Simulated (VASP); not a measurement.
Write the native input for VASP 6.6.1 that does the following.

* Task: relaxation of cell and atoms
* Functional: PBE
* Potentials or basis: VASP PAW PBE potentials, release 64 (Ni)
* Cutoff: 600 eV
* k mesh: 26 × 26 × 26
* Occupations: gaussian, width 0.1 eV
* Spin: no spin polarisation
* Dipole correction: no
* Further INCAR settings: ALGO = Fast; EDIFF = 1e-07; IBRION = 2; EDIFFG = -0.01; NSW = 100; ISIF = 3

The structure of Ni lies in POSCAR:

```
Ni
1.0
    0.0000000000      1.7567135992      1.7567135992
    1.7567135992      0.0000000000      1.7567135992
    1.7567135992      1.7567135992      0.0000000000
Ni
1
Direct
    0.5000000000      0.5000000000      0.5000000000
```

One way to write it, as run:

INCAR

```
ALGO     = Fast           # electronic algorithm
EDIFF    = 1E-7           # SCF threshold, eV
EDIFFG   = -0.01          # ionic threshold
ENCUT    = 600            # plane-wave cutoff, eV
GGA      = PE             # functional
IBRION   = 2              # ionic algorithm
ISIF     = 3              # what is computed and relaxed
ISMEAR   = 0              # smearing method
LASPH    = T              # aspherical terms in the spheres
LCHARG   = F              # write CHGCAR
LREAL    = F              # projectors in reciprocal space
LWAVE    = F              # write WAVECAR
NELM     = 60             # most SCF steps
NSW      = 100            # ionic steps
PREC     = Accurate       # precision mode
SIGMA    = 0.1            # smearing width, eV
```

KPOINTS

```
k-points
0
Gamma
  26 26 26
```

Potentials or basis: VASP PAW PBE potentials, release 64 (Ni).

Launch:

```sh
$ cat potpaw_PBE.64/Ni/POTCAR > POTCAR
$ mpirun -np 1 vasp_std > vasp.out
```

Results of the run:

| Item | Value |
| --- | --- |
| Relaxed volume | 10.82 Å³/atom |
| Relaxed cell | a = 2.483 Å, b = 2.483 Å, c = 2.483 Å, α = 60.00°, β = 60.00°, γ = 60.00° |
| Space group after relaxing (to 0.05 Å) | Fm-3m (No. 225) |
| Energy gained by relaxing | 0.0 meV/atom |
| Ionic steps | 3 |
| Pressure after relaxing | 0.0 GPa |
| Band gap on the k mesh | zero (band 5 reaches 9.44 eV, above the bottom of band 6 at 8.47 eV) |

Caveat: the run has no spin polarisation.

It took 74 s on 1 thread of Intel(R) Xeon(R) Platinum 8375C CPU @ 2.90GHz (Ice Lake), on a shared host, peak memory 0.19 GiB.
